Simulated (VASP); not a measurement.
# AlGe6S (Pm-3) in VASP: single point with PBE

Aim: the single point of AlGe6S with PBE.

All numbers are computed with VASP 6.6.1; they aren't measurements. Logs are shortened: lines on timing, memory, paths and dates and some standing lists are left out, and cuts for length are marked.

## Step 1: The cell of the first run

Symmetry: Pm-3, No. 200, cubic system. Conventional cell: a = 5.443 Å, b = 5.443 Å, c = 5.443 Å, α = 90.00°, β = 90.00°, γ = 90.00°. Al (site symmetry m-3) has 12 Ge at 3.02 Å within 4.0 Å. Ge (site symmetry mm2) has 10 Ge at 2.62 to 3.33 Å and 2 Al at 3.02 Å and 2 S at 3.07 Å within 3.5 Å. Within 4.0 Å of S (site symmetry m-3) lie 12 Ge at 3.07 Å.

The cell was generated, and may not be a known phase.

## Step 2: Single point, PBE

Input file INCAR:

```
SYSTEM = AlGe6S
PREC = Accurate
ENCUT = 500
EDIFF = 1E-6
ISMEAR = 0
SIGMA = 0.1
LREAL = .False.
LASPH = .True.
NELM = 120
ALGO = Normal
ISIF = 2
LWAVE = .False.
LCHARG = .True.
GGA = PE
LELF = .True.
LVHAR = .True.
NBANDS = 56
GGA_COMPAT = .False.
```

Input file KPOINTS:

```
regular mesh
0
Gamma
  4 4 4
  0 0 0
```

Input file POSCAR:

```
AlGe6S
1.0
    5.4429663700      0.0000000000      0.0000000000
    0.0000000000      5.4429663700      0.0000000000
    0.0000000000      0.0000000000      5.4429663700
Al Ge S
1 6 1
Direct
    0.5000000000      0.5000000000      0.5000000000
    0.0000000000      0.5000000000      0.7409489800
    0.5000000000      0.2590510200      0.0000000000
    0.7409489800      0.0000000000      0.5000000000
    0.0000000000      0.5000000000      0.2590510200
    0.5000000000      0.7409489800      0.0000000000
    0.2590510200      0.0000000000      0.5000000000
    0.0000000000      0.0000000000      0.0000000000
```

Potentials or basis: VASP PAW PBE potentials, release 64 (Al, Ge_d, S).

Run with:

```console
cat potpaw_PBE.64/Al/POTCAR potpaw_PBE.64/Ge_d/POTCAR potpaw_PBE.64/S/POTCAR > POTCAR
mpirun -np 1 vasp_std > vasp.out
```

OUTCAR:

```text
SYSTEM = AlGe6S
   PREC = Accurate
   ENCUT = 500
   EDIFF = 1E-6
   ISMEAR = 0
   LREAL = .False.
   LASPH = .True.
   NELM = 120
   ISIF = 2
   GGA = PE

 ion  position               nearest neighbor table
   1  0.500  0.500  0.500-   2 3.02   3 3.02   4 3.02   5 3.02   6 3.02   7 3.02   3 3.02   6 3.02
                             4 3.02   7 3.02   2 3.02   5 3.02
   2  0.000  0.500  0.741-   5 2.62   5 2.82   1 3.02   1 3.02
   3  0.500  0.259  0.000-   6 2.62   6 2.82   1 3.02   1 3.02
   4  0.741  0.000  0.500-   7 2.62   7 2.82   1 3.02   1 3.02
   5  0.000  0.500  0.259-   2 2.62   2 2.82   1 3.02   1 3.02
   6  0.500  0.741  0.000-   3 2.62   3 2.82   1 3.02   1 3.02
   7  0.259  0.000  0.500-   4 2.62   4 2.82   1 3.02   1 3.02
   8  0.000  0.000  0.000-

  LATTYP: Found a simple cubic cell.
 ALAT       =     5.4429663700

  Lattice vectors:

 A1 = (   5.4429663700,   0.0000000000,   0.0000000000)
 A2 = (   0.0000000000,   5.4429663700,   0.0000000000)
 A3 = (   0.0000000000,   0.0000000000,   5.4429663700)

Analysis of symmetry for initial positions (statically):
=====================================================================
 Subroutine PRICEL returns:
 Original cell was already a primitive cell.

 Routine SETGRP: Setting up the symmetry group for a
 simple cubic supercell.

 Subroutine GETGRP returns: Found 24 space group operations
 (whereof 24 operations were pure point group operations)
 out of a pool of 48 trial point group operations.

The static configuration has the point symmetry T_h .

Analysis of symmetry for dynamics (positions and initial velocities):
=====================================================================
 Subroutine PRICEL returns:
 Original cell was already a primitive cell.

 Routine SETGRP: Setting up the symmetry group for a
 simple cubic supercell.

 Subroutine GETGRP returns: Found 24 space group operations
 (whereof 24 operations were pure point group operations)
 out of a pool of 48 trial point group operations.

The dynamic configuration has the point symmetry T_h .

 Subroutine INISYM returns: Found 24 space group operations
 (whereof 24 operations are pure point group operations),
 and found     1 'primitive' translations

----------------------------------------------------------------------------------------

                                     Primitive cell

  volume of cell :     161.2527

  direct lattice vectors                    reciprocal lattice vectors
     5.442966370  0.000000000  0.000000000     0.183723347  0.000000000  0.000000000
     0.000000000  5.442966370  0.000000000     0.000000000  0.183723347  0.000000000
     0.000000000  0.000000000  5.442966370     0.000000000  0.000000000  0.183723347

  length of vectors
     5.442966370  5.442966370  5.442966370     0.183723347  0.183723347  0.183723347

  position of ions in fractional coordinates (direct lattice)
     0.500000000  0.500000000  0.500000000
     0.000000000  0.500000000  0.740948980
     0.500000000  0.259051020  0.000000000
     0.740948980  0.000000000  0.500000000
     0.000000000  0.500000000  0.259051020
     0.500000000  0.740948980  0.000000000
     0.259051020  0.000000000  0.500000000
     0.000000000  0.000000000  0.000000000

  ion indices of the primitive-cell ions
   primitive index   ion index
                 1           1
                 2           2
                 3           3
                 4           4
                 5           5
                 6           6
                 7           7
                 8           8

----------------------------------------------------------------------------------------

 KPOINTS: regular mesh

Automatic generation of k-mesh.
 Grid dimensions read from file:
 generate k-points for:    4    4    4

 Generating k-lattice:

  Cartesian coordinates                     Fractional coordinates (reciprocal lattice)
     0.045930837  0.000000000  0.000000000     0.250000000  0.000000000  0.000000000
     0.000000000  0.045930837  0.000000000     0.000000000  0.250000000  0.000000000
     0.000000000  0.000000000  0.045930837     0.000000000  0.000000000  0.250000000

  Length of vectors
     0.045930837  0.045930837  0.045930837

  Shift w.r.t. Gamma in fractional coordinates (k-lattice)
     0.000000000  0.000000000  0.000000000

 Subroutine IBZKPT returns following result:
 ===========================================

 Found     11 irreducible k-points:

 Following reciprocal coordinates:
            Coordinates               Weight
  0.000000  0.000000  0.000000      1.000000
  0.250000  0.000000  0.000000      6.000000
  0.500000  0.000000  0.000000      3.000000
  0.250000  0.250000  0.000000     12.000000
  0.500000  0.250000  0.000000      6.000000
 -0.250000  0.500000  0.000000      6.000000
  0.500000  0.500000  0.000000      3.000000
  0.250000  0.250000  0.250000      8.000000
  0.500000  0.250000  0.250000     12.000000
  0.500000  0.500000  0.250000      6.000000
  0.500000  0.500000  0.500000      1.000000
   k-points           NKPTS =     11   k-points in BZ     NKDIM =     11   number of bands    NBANDS=     56
   number of dos      NEDOS =    301   number of ions     NIONS =      8
   total plane-waves  NPLWV =  64000
   dimension x,y,z NGX =    40 NGY =   40 NGZ =   40
   dimension x,y,z NGXF=    80 NGYF=   80 NGZF=   80
   ions per type =               1   6   1
   NGX,Y,Z   is equivalent  to a cutoff of  12.22, 12.22, 12.22 a.u.
   NGXF,Y,Z  is equivalent  to a cutoff of  24.43, 24.43, 24.43 a.u.
 SYSTEM =  AlGe6S
   PREC   = accura    normal or accurate (medium, high low for compatibility)
   ISTART =      0    job   : 0-new  1-cont  2-samecut
   ICHARG =      2    charge: 1-file 2-atom 10-const
   ISPIN  =      1    spin polarized calculation?
   LNONCOLLINEAR =      F non collinear calculations
   LSORBIT =      F    spin-orbit coupling
   LASPH  =      T    aspherical Exc in radial PAW
   ENCUT  =  500.0 eV  36.75 Ry    6.06 a.u.   9.92  9.92  9.92*2*pi/ulx,y,z
   NELM   =    120;   NELMIN=  2; NELMDL= -5     # of ELM steps
   EDIFF  = 0.1E-05   stopping-criterion for ELM
   LREAL  =      F    real-space projection
   EDIFFG = 0.1E-04   stopping-criterion for IOM
   NSW    =      0    number of steps for IOM
   IBRION =     -1    ionic relax: 0-MD 1-quasi-New 2-CG
   NFREE  =      0    steps in history (QN), initial steepest desc. (CG)
   ISIF   =      2    stress and relaxation
   ISYM   =      2    0-nonsym 1-usesym 2-fastsym
   POTIM  = 0.5000    time-step for ionic-motion
   TEBEG  =    0.0;   TEEND  =   0.0 temperature during run
   PSTRESS=    0.0 pullay stress
   NELECT =      93.0000    total number of electrons
   NUPDOWN=      -1.0000    fix difference up-down
   EMIN   =  10.00;   EMAX   =-10.00  energy-range for DOS
   EFERMI =   0.00;   METHOD = LEGACY
   ISMEAR =     0;   SIGMA  =   0.10  broadening in eV -4-tet -1-fermi 0-gaus
   EFERMI_NEDOS =   21; number of points for ismear=-14 and -15
   IALGO  =     38    algorithm
   IMIX   =      4    mixing-type and parameters
     AMIX     =   0.40;   BMIX     =  1.00
     AMIX_MAG =   1.60;   BMIX_MAG =  1.00
  volume/ion in A,a.u.               =      20.16       136.02
  Fermi-wavevector in a.u.,A,eV,Ry     =   1.362700  2.575129 25.265345  1.856950
  Thomas-Fermi vector in A             =   2.489167
   LORBIT       =      0    0 simple, 1 ext, 2 COOP (PROOUT), +10 PAW based schemes
   GGA     = PE    functional components
   LHFCALC =     F    Hartree Fock is set to
   AEXX    =    0.0000 exact exchange contribution
   IVDW    =     0    specifies the selected vdW correction
   LEPSILON=     F    determine dielectric tensor
   LRPA    =     F    only Hartree local field effects (RPA)
 non-spin polarized calculation
 Gauss-broadening in eV      SIGMA  =   0.10
  energy-cutoff  :      500.00
  volume of cell :      161.25
 maximum number of plane-waves:      4130
   NGX = 19   NGY = 19   NGZ = 19

 number of electron      92.9999947 magnetization

 Free energy of the ion-electron system (eV)
  ---------------------------------------------------
  ext. energy  EPLUGINS =         0.00000000
  ---------------------------------------------------
  free energy    TOTEN  =       -32.13117629 eV

  energy without entropy =      -32.10277811  energy(sigma->0) =      -32.11697720

 E-fermi :   6.1157     XC(G=0): -10.6508

 val. band max:        6.1115297234   @ k =   0.2500   0.2500   0.0000
 cond. band min:       6.1625923389   @ k =   0.5000   0.5000   0.0000
 fundamental gap:      0.0510626155
 Fermi energy:         6.1156567028

 k-point     1 :       0.0000    0.0000    0.0000
  band No.  band energies     occupation
      1     -18.9121      2.00000
      2     -18.9079      2.00000
      3     -18.9079      2.00000
      4     -18.8535      2.00000
      5     -18.8535      2.00000
      6     -18.8535      2.00000
[... 48 lines left out ...]
     55       8.8256      0.00000
     56       8.8256      0.00000

 k-point     2 :       0.2500    0.0000    0.0000
  band No.  band energies     occupation
      1     -18.9104      2.00000
      2     -18.9084      2.00000
      3     -18.8835      2.00000
      4     -18.8535      2.00000
      5     -18.8517      2.00000
      6     -18.8447      2.00000
[... 48 lines left out ...]
     55       9.8513      0.00000
     56       9.9782      0.00000

 k-point     3 :       0.5000    0.0000    0.0000
  band No.  band energies     occupation
      1     -18.9094      2.00000
      2     -18.9093      2.00000
      3     -18.8536      2.00000
      4     -18.8501      2.00000
      5     -18.8450      2.00000
      6     -18.8324      2.00000
[... 405 lines left out ...]
 k-point    10 :       0.5000    0.5000    0.2500
  band No.  band energies     occupation
      1     -18.8838      2.00000
      2     -18.8462      2.00000
      3     -18.8455      2.00000
      4     -18.8435      2.00000
      5     -18.8325      2.00000
      6     -18.8313      2.00000
[... 48 lines left out ...]
     55       9.1490      0.00000
     56       9.2690      0.00000

 k-point    11 :       0.5000    0.5000    0.5000
  band No.  band energies     occupation
      1     -18.8457      2.00000
      2     -18.8457      2.00000
      3     -18.8457      2.00000
      4     -18.8343      2.00000
      5     -18.8343      2.00000
      6     -18.8343      2.00000
[... 48 lines left out ...]
     55       8.2793      0.00000
     56       8.3418      0.00000

------------------------ aborting loop because EDIFF is reached ----------------------------------------

  FORCE on cell =-STRESS in cart. coord.  units (eV):
  Direction    XX          YY          ZZ          XY          YZ          ZX
  --------------------------------------------------------------------------------------
  -------------------------------------------------------------------------------------
  Total       -2.7295845     -2.7295845     -2.7295845     -0.0000000      0.0000000     -0.0000000
  in kB      -27.1206545    -27.1206545    -27.1206545     -0.0000000      0.0000000     -0.0000000
  external PRESSURE =     -27.1206545 kB  Pullay stress =       0.0000000 kB

 VOLUME and BASIS-vectors are now :
 -----------------------------------------------------------------------------
  energy-cutoff  :      500.00
  volume of cell :      161.25
      direct lattice vectors                 reciprocal lattice vectors
     5.442966370  0.000000000  0.000000000     0.183723347  0.000000000  0.000000000
     0.000000000  5.442966370  0.000000000     0.000000000  0.183723347  0.000000000
     0.000000000  0.000000000  5.442966370     0.000000000  0.000000000  0.183723347

 POSITION                                       TOTAL-FORCE (eV/Angst)
 -----------------------------------------------------------------------------------
      2.72148      2.72148      2.72148         0.000000      0.000000      0.000000
      0.00000      2.72148      4.03296         0.000000     -0.000000      0.572248
      2.72148      1.41001      0.00000         0.000000     -0.572248      0.000000
      4.03296      0.00000      2.72148         0.572248      0.000000      0.000000
      0.00000      2.72148      1.41001         0.000000      0.000000     -0.572248
      2.72148      4.03296      0.00000        -0.000000      0.572248     -0.000000
      1.41001      0.00000      2.72148        -0.572248     -0.000000     -0.000000
      0.00000      0.00000      0.00000         0.000000      0.000000      0.000000
 -----------------------------------------------------------------------------------
    total drift:                               -0.000000      0.000000     -0.000000

  FREE ENERGIE OF THE ION-ELECTRON SYSTEM (eV)
  ---------------------------------------------------
  free  energy   TOTEN  =       -32.1311762941 eV

  energy  without entropy=      -32.1027781077  energy(sigma->0) =      -32.11697720
```

It took 2.5 min on 1 thread of Intel Xeon 8481C, shared host; peak memory 0.28 GiB.

Results:

* Free energy: -32.1312 eV
* Pressure: -2.7 GPa
* Largest force: 0.572 eV/Å
* Band gap on the k mesh: zero (an odd number of electrons rules out a gap without spin polarisation)

Forces in eV/Å, atoms in the order of the input:
```
Al   0.000  0.000  0.000
Ge   0.000  0.000  0.572
Ge   0.000 -0.572  0.000
Ge   0.572  0.000  0.000
Ge   0.000  0.000 -0.572
Ge   0.000  0.572  0.000
Ge  -0.572  0.000  0.000
S    0.000  0.000  0.000
```

Caveat: an odd number of electrons without spin polarisation forces a metal; a magnetic or distorted state may lie lower.

The gap in the log of VASP goes by the Fermi energy; the results here count the filled bands.